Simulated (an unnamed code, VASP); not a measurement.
**One calculation of W, two programs**

```xyz
1
Lattice="-1.5919 1.5919 1.5919 1.5919 -1.5919 1.5919 1.5919 1.5919 -1.5919" Properties=species:S:1:pos:R:3 pbc="T T T"
W     0.0000    0.0000    0.0000
```

Alike in both runs: functional PBE; k mesh 40 × 40 × 40; occupations gaussian, width 0.1 eV; no spin polarisation.

The unnamed code relaxed the structure, and its values are those at the end. VASP's run is a single point on that final structure, the one shown.

```csv
,VASP,unnamed code
version,VASP 6.6.1,unnamed code
potentials or method,"VASP PAW PBE potentials, release 64 (W_sv)","scalar-relativistic, plane waves, PAW"
plane-wave cutoff (eV),520,420
valence electrons in the cell,14,14
```

```tsv
	VASP	unnamed code	unnamed code less VASP
gap on the k mesh at the Fermi level (eV)	none	none	-
pressure (GPa)	0.4	0.0	-0.46
```

A gap of «none» marks a metal or a gap that the smearing closes.

Spin-orbit coupling is off throughout.

Cost of the runs:

|  | unnamed code | VASP |
| --- | --- | --- |
| wall time | 65 s | not given |
| run on | 2 threads | 1 core |
| processor | Arm Neoverse N1 | AMD EPYC 9R45 (Zen 5) |
| launch command | `dft run input.yaml --threads 2 --pin off --max-ram 10240MiB --backend cpu --events-out ev --progress --plain --runs-dir out` | `mpirun -np 1 vasp_std > vasp.out` |

Each run was timed once on a shared host, so it is rough. The unnamed code's time covers its whole relaxation, of 4 steps. The unnamed code was a development build.
